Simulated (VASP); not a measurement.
# AgB (P6/mmm) in VASP: single point with PBE

Aim: the single point of AgB with PBE.

Program: VASP 6.6.1. These are calculated values, not measurements. Logs are shortened: lines on timing, memory, paths and dates and some standing lists are left out, and cuts for length are marked.

### 1 The cell of the first run

It takes space group P6/mmm (No. 191, hexagonal). The conventional cell has a = 2.804 Å, b = 2.804 Å, c = 4.312 Å, α = 90.00°, β = 90.00°, γ = 120.00°. Ag (site symmetry 6/mmm) has 2 B at 2.16 Å and 6 Ag at 2.80 Å within 2.9 Å. Within 2.9 Å of B (site symmetry 6/mmm) lie 2 Ag at 2.16 Å and 6 B at 2.80 Å.

### 2 Single point, PBE

Input file POSCAR:

```
AgB
1.0
    2.8036369128      0.0000000000      0.0000000000
   -1.4018184564      2.4280207895      0.0000000000
    0.0000000000      0.0000000000      4.3121071822
Ag B
1 1
Direct
    0.0000000000      0.0000000000      0.0000000000
    0.0000000000      0.0000000000      0.5000000000
```

Input file INCAR.step1:

```
SYSTEM = AgB
PREC     = Accurate       ! precision mode
ENCUT    = 520            ! plane-wave cutoff, eV
EDIFF    = 1E-6           ! SCF threshold, eV
ISMEAR   = 0              ! smearing method
SIGMA    = 0.1            ! smearing width, eV
LREAL    = .False.        ! projectors in reciprocal space
LASPH    = .True.         ! aspherical terms in the spheres
NELM     = 100            ! most SCF steps
ALGO     = Normal         ! electronic algorithm
ISIF     = 2              ! what is computed and relaxed
LWAVE    = .False.        ! write WAVECAR
LCHARG   = .True.         ! write CHGCAR
LMAXMIX  = 4              ! l up to which the mixer works
GGA      = PE             ! functional
NBANDS   = 14             ! bands
```

Input file KPOINTS.step1:

```
regular mesh
0
Gamma
  24 24 14
  0 0 0
```

Input file INCAR.step2:

```
SYSTEM = AgB
PREC     = Accurate       ! precision mode
ENCUT    = 520            ! plane-wave cutoff, eV
EDIFF    = 1E-6           ! SCF threshold, eV
ISMEAR   = -5             ! smearing method
SIGMA    = 0.1            ! smearing width, eV
LREAL    = .False.        ! projectors in reciprocal space
LASPH    = .True.         ! aspherical terms in the spheres
NELM     = 100            ! most SCF steps
ALGO     = Normal         ! electronic algorithm
ISIF     = 2              ! what is computed and relaxed
LWAVE    = .False.        ! write WAVECAR
LCHARG   = .False.        ! write CHGCAR
LMAXMIX  = 4              ! l up to which the mixer works
GGA      = PE             ! functional
LORBIT   = 11             ! projections on sites
NBANDS   = 14             ! bands
NEDOS    = 1001           ! points of the DOS
ICHARG   = 11             ! starting density
```

Input file KPOINTS.step2:

```
regular mesh
0
Gamma
  36 36 21
  0 0 0
```

Potentials or basis: VASP PAW PBE potentials, release 64 (Ag, B).

Command:

```bash
$ cat potpaw_PBE.64/Ag/POTCAR potpaw_PBE.64/B/POTCAR > POTCAR
$ cp INCAR.step1 INCAR
$ cp KPOINTS.step1 KPOINTS
$ mpirun -np 1 vasp_std > vasp.out
$ cp INCAR.step2 INCAR
$ cp KPOINTS.step2 KPOINTS
$ mpirun -np 1 vasp_std > vasp.out
```

OUTCAR:

```text
SYSTEM = AgB
   PREC = Accurate
   ENCUT = 520
   EDIFF = 1E-6
   ISMEAR = -5
   LREAL = .False.
   LASPH = .True.
   NELM = 100
   ISIF = 2
   GGA = PE
   LORBIT = 11
   ICHARG = 11

 ion  position               nearest neighbor table
   1  0.000  0.000  0.000-   2 2.16   2 2.16
   2  0.000  0.000  0.500-   1 2.16   1 2.16

  LATTYP: Found a hexagonal cell.
 ALAT       =     2.8036369128
 C/A-ratio  =     1.5380405225

  Lattice vectors:

 A1 = (   2.8036369128,   0.0000000000,   0.0000000000)
 A2 = (  -1.4018184564,   2.4280207895,   0.0000000000)
 A3 = (   0.0000000000,   0.0000000000,   4.3121071822)

Analysis of symmetry for initial positions (statically):
=====================================================================
 Subroutine PRICEL returns:
 Original cell was already a primitive cell.

 Routine SETGRP: Setting up the symmetry group for a
 hexagonal supercell.

 Subroutine GETGRP returns: Found 24 space group operations
 (whereof 24 operations were pure point group operations)
 out of a pool of 24 trial point group operations.

The static configuration has the point symmetry D_6h.

Analysis of symmetry for dynamics (positions and initial velocities):
=====================================================================
 Subroutine PRICEL returns:
 Original cell was already a primitive cell.

 Routine SETGRP: Setting up the symmetry group for a
 hexagonal supercell.

 Subroutine GETGRP returns: Found 24 space group operations
 (whereof 24 operations were pure point group operations)
 out of a pool of 24 trial point group operations.

The dynamic configuration has the point symmetry D_6h.

 Subroutine INISYM returns: Found 24 space group operations
 (whereof 24 operations are pure point group operations),
 and found     1 'primitive' translations

----------------------------------------------------------------------------------------

                                     Primitive cell

  volume of cell :      29.3538

  direct lattice vectors                    reciprocal lattice vectors
     2.803636913  0.000000000  0.000000000     0.356679567  0.205929044  0.000000000
    -1.401818456  2.428020790  0.000000000     0.000000000  0.411858088  0.000000000
     0.000000000  0.000000000  4.312107182     0.000000000  0.000000000  0.231905182

  length of vectors
     2.803636913  2.803636913  4.312107182     0.411858088  0.411858088  0.231905182

  position of ions in fractional coordinates (direct lattice)
     0.000000000  0.000000000  0.000000000
     0.000000000  0.000000000  0.500000000

  ion indices of the primitive-cell ions
   primitive index   ion index
                 1           1
                 2           2

----------------------------------------------------------------------------------------

 KPOINTS: regular mesh

Automatic generation of k-mesh.
 Grid dimensions read from file:
 generate k-points for:   36   36   21

 Generating k-lattice:

  Cartesian coordinates                     Fractional coordinates (reciprocal lattice)
     0.009907766  0.005720251  0.000000000     0.027777778  0.000000000  0.000000000
     0.000000000  0.011440502  0.000000000     0.000000000  0.027777778  0.000000000
     0.000000000  0.000000000  0.011043104     0.000000000  0.000000000  0.047619048

  Length of vectors
     0.011440502  0.011440502  0.011043104

  Shift w.r.t. Gamma in fractional coordinates (k-lattice)
     0.000000000  0.000000000  0.000000000

 TETIRR: Found  26874 inequivalent tetrahedra from   163296

 Subroutine IBZKPT returns following result:
 ===========================================

 Found   1397 irreducible k-points:

 Following reciprocal coordinates:
            Coordinates               Weight
  0.000000  0.000000  0.000000      1.000000
  0.027778  0.000000  0.000000      6.000000
  0.055556  0.000000  0.000000      6.000000
  0.083333  0.000000  0.000000      6.000000
  0.111111  0.000000  0.000000      6.000000
  0.138889  0.000000  0.000000      6.000000
[... 16 lines left out ...]
  0.111111  0.027778  0.000000     12.000000
  0.138889  0.027778  0.000000     12.000000
 [... further k-points ...]
   k-points           NKPTS =   1397   k-points in BZ     NKDIM =   1397   number of bands    NBANDS=     14
   number of dos      NEDOS =   1001   number of ions     NIONS =      2
   total plane-waves  NPLWV =  18432
   dimension x,y,z NGX =    24 NGY =   24 NGZ =   32
   dimension x,y,z NGXF=    48 NGYF=   48 NGZF=   64
   ions per type =               1   1
   NGX,Y,Z   is equivalent  to a cutoff of  14.23, 14.23, 12.34 a.u.
   NGXF,Y,Z  is equivalent  to a cutoff of  28.46, 28.46, 24.67 a.u.
 SYSTEM =  AgB
   PREC   = accura    normal or accurate (medium, high low for compatibility)
   ISTART =      0    job   : 0-new  1-cont  2-samecut
   ICHARG =     11    charge: 1-file 2-atom 10-const
   ISPIN  =      1    spin polarized calculation?
   LNONCOLLINEAR =      F non collinear calculations
   LSORBIT =      F    spin-orbit coupling
   LASPH  =      T    aspherical Exc in radial PAW
   ENCUT  =  520.0 eV  38.22 Ry    6.18 a.u.   5.21  5.21  8.02*2*pi/ulx,y,z
   NELM   =    100;   NELMIN=  2; NELMDL=  0     # of ELM steps
   EDIFF  = 0.1E-05   stopping-criterion for ELM
   LREAL  =      F    real-space projection
   EDIFFG = 0.1E-04   stopping-criterion for IOM
   NSW    =      0    number of steps for IOM
   IBRION =     -1    ionic relax: 0-MD 1-quasi-New 2-CG
   NFREE  =      0    steps in history (QN), initial steepest desc. (CG)
   ISIF   =      2    stress and relaxation
   ISYM   =      2    0-nonsym 1-usesym 2-fastsym
   POTIM  = 0.5000    time-step for ionic-motion
   TEBEG  =    0.0;   TEEND  =   0.0 temperature during run
   PSTRESS=    0.0 pullay stress
   NELECT =      14.0000    total number of electrons
   NUPDOWN=      -1.0000    fix difference up-down
   EMIN   =  10.00;   EMAX   =-10.00  energy-range for DOS
   EFERMI =   0.00;   METHOD = LEGACY
   ISMEAR =    -5;   SIGMA  =   0.10  broadening in eV -4-tet -1-fermi 0-gaus
   EFERMI_NEDOS =   21; number of points for ismear=-14 and -15
   IALGO  =     38    algorithm
   IMIX   =      4    mixing-type and parameters
     AMIX     =   0.40;   BMIX     =  1.00
     AMIX_MAG =   1.60;   BMIX_MAG =  1.00
  volume/ion in A,a.u.               =      14.68        99.04
  Fermi-wavevector in a.u.,A,eV,Ry     =   1.279076  2.417103 22.259605  1.636035
  Thomas-Fermi vector in A             =   2.411582
   LORBIT       =     11    0 simple, 1 ext, 2 COOP (PROOUT), +10 PAW based schemes
   GGA     = PE    functional components
   LHFCALC =     F    Hartree Fock is set to
   AEXX    =    0.0000 exact exchange contribution
   IVDW    =     0    specifies the selected vdW correction
   LEPSILON=     F    determine dielectric tensor
   LRPA    =     F    only Hartree local field effects (RPA)
 non-spin polarized calculation
 Fermi weights with tetrahedron method with Bloechl corrections
  energy-cutoff  :      520.00
  volume of cell :       29.35
 maximum number of plane-waves:       804
 NGX is ok and might be reduce to    24

 number of electron      13.9999999 magnetization

 Free energy of the ion-electron system (eV)
  ---------------------------------------------------
  ext. energy  EPLUGINS =         0.00000000
  ---------------------------------------------------
  free energy    TOTEN  =        -6.38373343 eV

  energy without entropy =       -6.38373343  energy(sigma->0) =       -6.38373343

 E-fermi :   6.2606     XC(G=0): -11.2370

 val. band max:        6.2984552135   @ k =   0.2778   0.2500   0.4286
 cond. band min:       6.2368014329   @ k =   0.3889   0.0833   0.4286
 fundamental gap:     -0.0616537806
 Fermi energy:         6.2606157257

 k-point     1 :       0.0000    0.0000    0.0000
  band No.  band energies     occupation
      1      -3.9572      2.00000
      2      -0.8177      2.00000
      3       0.8898      2.00000
      4       0.8898      2.00000
      5       1.8602      2.00000
      6       1.8602      2.00000
      7       3.6181      2.00000
      8       7.4631      0.00000
      9      12.0209      0.00000
     10      12.0209      0.00000
     11      18.3613      0.00000
     12      22.6962      0.00000
     13      23.8889      0.00000
     14      25.1622      0.00000

 k-point     2 :       0.0278    0.0000    0.0000
  band No.  band energies     occupation
      1      -3.9416      2.00000
      2      -0.8017      2.00000
      3       0.8823      2.00000
      4       0.9021      2.00000
      5       1.8316      2.00000
      6       1.8576      2.00000
      7       3.6542      2.00000
      8       7.4690      0.00000
      9      11.9708      0.00000
     10      12.0018      0.00000
     11      18.3652      0.00000
     12      22.5892      0.00000
     13      23.9136      0.00000
     14      25.1980      0.00000

 k-point     3 :       0.0556    0.0000    0.0000
  band No.  band energies     occupation
      1      -3.8949      2.00000
      2      -0.7547      2.00000
      3       0.8607      2.00000
      4       0.9388      2.00000
      5       1.7525      2.00000
      6       1.8501      2.00000
      7       3.7560      2.00000
      8       7.4868      0.00000
      9      11.8225      0.00000
     10      11.9455      0.00000
     11      18.3763      0.00000
     12      22.3088      0.00000
     13      23.9798      0.00000
     14      25.3000      0.00000
[... 324 lines left out ...]
 k-point    23 :       0.1111    0.0278    0.0000
  band No.  band energies     occupation
      1      -3.6357      2.00000
      2      -0.5094      2.00000
      3       0.7595      2.00000
      4       1.1440      2.00000
      5       1.4175      2.00000
      6       1.8086      2.00000
      7       4.2201      2.00000
      8       7.5899      0.00000
      9      11.0569      0.00000
     10      11.6384      0.00000
     11      18.4156      0.00000
     12      21.2642      0.00000
     13      24.1388      0.00000
     14      25.6082      0.00000

 k-point    24 :       0.1389    0.0278    0.0000
  band No.  band energies     occupation
      1      -3.4875      2.00000
      2      -0.3877      2.00000
      3       0.7253      2.00000
      4       1.2592      2.00000
      5       1.2711      2.00000
      6       1.7860      2.00000
      7       4.4414      2.00000
      8       7.6512      0.00000
      9      10.6458      0.00000
     10      11.4813      0.00000
     11      18.4211      0.00000
     12      20.8424      0.00000
     13      24.0073      0.00000
     14      25.6067      0.00000

 [... further k-points ...]
[... 5 lines left out ...]
  --------------------------------------------------------------------------------------
  -------------------------------------------------------------------------------------
  Total       -0.0476117     -0.0476117     -0.0746921      0.0000000      0.0000000     -0.0000000
  in kB       -2.5987266     -2.5987266     -4.0768189      0.0000000      0.0000000     -0.0000000
  external PRESSURE =      -3.0914241 kB  Pullay stress =       0.0000000 kB

 VOLUME and BASIS-vectors are now :
 -----------------------------------------------------------------------------
  energy-cutoff  :      520.00
  volume of cell :       29.35
      direct lattice vectors                 reciprocal lattice vectors
     2.803636913  0.000000000  0.000000000     0.356679567  0.205929044  0.000000000
    -1.401818456  2.428020790  0.000000000     0.000000000  0.411858088  0.000000000
     0.000000000  0.000000000  4.312107182     0.000000000  0.000000000  0.231905182

 POSITION                                       TOTAL-FORCE (eV/Angst)
 -----------------------------------------------------------------------------------
      0.00000      0.00000      0.00000         0.000000      0.000000      0.000000
      0.00000      0.00000      2.15605         0.000000      0.000000      0.000000
 -----------------------------------------------------------------------------------
    total drift:                                0.000000     -0.000000      0.000000

  FREE ENERGIE OF THE ION-ELECTRON SYSTEM (eV)
  ---------------------------------------------------
  free  energy   TOTEN  =        -6.3837334283 eV

  energy  without entropy=       -6.3837334283  energy(sigma->0) =       -6.38373343

 total charge

# of ion       s       p       d       tot
------------------------------------------
    1        0.476   0.459   9.075  10.010
    2        0.823   0.668   0.000   1.491
--------------------------------------------------
tot          1.299   1.127   9.075  11.501
```

Run time: 4.8 min. Hardware: 1 thread of Intel Xeon Platinum 8488C (Sapphire Rapids), shared host; peak memory 0.69 GiB.

Results:

```yaml
Valence_electrons_inside_the_program's_atomic_spheres: Ag 10.01; B 1.49
```
